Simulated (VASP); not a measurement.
A run of VASP 6.6.1:

File INCAR:

```
SYSTEM = AlTlTe2
  PREC = Accurate
  ENCUT = 520
  EDIFF = 1E-6
  ISMEAR = -1
  SIGMA = 0.02
  LREAL = .False.
  LASPH = .True.
  NELM = 80
  ALGO = Normal
  ISIF = 2
  LWAVE = .False.
  LCHARG = .True.
  GGA = PE
  LELF = .True.
  LVHAR = .True.
  NBANDS = 38
```

File KPOINTS:

```
Automatic mesh
0
Gamma
  6 6 6
  0 0 0
```

POSCAR

```
AlTlTe2
1.0
   -3.1515641011      3.1515641011      6.0003635470
    3.1515641011     -3.1515641011      6.0003635470
    3.1515641011      3.1515641011     -6.0003635470
Tl Te Al
2 4 2
Direct
    0.7500000000      0.2500000000      0.5000000000
    0.0000000000      0.0000000000      0.0000000000
    0.4738282125     -0.0261717875      0.5000000000
    0.7238282125      0.7238282125      0.0000000000
    0.0261717875      0.5261717875      0.5000000000
    0.2761717875      0.2761717875      0.0000000000
    0.2500000000      0.7500000000      0.5000000000
    0.5000000000      0.5000000000      0.0000000000
```

Potentials or basis: VASP PAW PBE potentials, release 64 (Tl_d, Te, Al).

The run is started by

```bash
$ cat potpaw_PBE.64/Tl_d/POTCAR potpaw_PBE.64/Te/POTCAR potpaw_PBE.64/Al/POTCAR > POTCAR
$ mpirun -np 1 vasp_std > vasp.out
```

Hardware: 1 thread of Intel(R) Xeon(R) 6975P-C (Granite Rapids) (shared host).

Task: Estimate the wall time of this run.

Result: Wall time 3.3 min on 1 thread of Intel(R) Xeon(R) 6975P-C (Granite Rapids) (shared host), peak memory 0.57 GiB. Counts: scf iterations 13, k points 30.
